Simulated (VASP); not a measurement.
Wanted: the native input for a VASP 6.6.1 run.

* Task: single point
* Functional: PBE
* Potentials or basis: VASP PAW PBE potentials, release 64 (Cu, Ru_pv)
* Cutoff: 600 eV
* k mesh: 5 × 5 × 5
* Occupations: gaussian, width 0.2 eV
* Spin: no spin polarisation
* Dipole correction: no
* Further INCAR settings: ALGO = Normal; EDIFF = 1e-06; NBANDS = 37

The structure of Cu4Ru lies in POSCAR:

```
Cu4Ru
1.0
   -2.8996884363      2.8996884363      1.8580814892
    2.8996884363     -2.8996884363      1.8580814892
    2.8996884363      2.8996884363     -1.8580814892
Cu Ru
4 1
Direct
    0.5989621046      0.1991320227      0.7980941273
    0.4010378954      0.8008679773      0.2019058727
    0.8008679773      0.5989621046      0.3998300819
    0.1991320227      0.4010378954      0.6001699181
    0.0000000000      0.0000000000      0.0000000000
```

One way to write it, as run:

INCAR

```
SYSTEM = Cu4Ru
  ALGO = Normal
  EDIFF = 1E-6
  ENCUT = 600
  GGA = PE
  GGA_COMPAT = .FALSE.
  ISIF = 2
  ISMEAR = 0
  LASPH = .TRUE.
  LCHARG = .FALSE.
  LREAL = .FALSE.
  LWAVE = .FALSE.
  NBANDS = 37
  NELM = 120
  PREC = Accurate
  SIGMA = 0.2
```

KPOINTS

```
k-points
0
G
  5 5 5
  0 0 0
```

Potentials or basis: VASP PAW PBE potentials, release 64 (Cu, Ru_pv).

Run with:

```console
$ cat potpaw_PBE.64/Cu/POTCAR potpaw_PBE.64/Ru_pv/POTCAR > POTCAR
$ mpirun -np 1 vasp_std > vasp.out
```

It gave:

* Pressure: 0.2 GPa
* Largest force: 0.024 eV/Å
* Band gap on the k mesh: zero (bands 29 and 30 overlap by 0.10 eV)

Caveat: the k points lie up to 0.40 Å⁻¹ apart.

It took 2.5 min on 1 thread of Intel Xeon 8481C, on a shared host, peak memory 0.23 GiB.
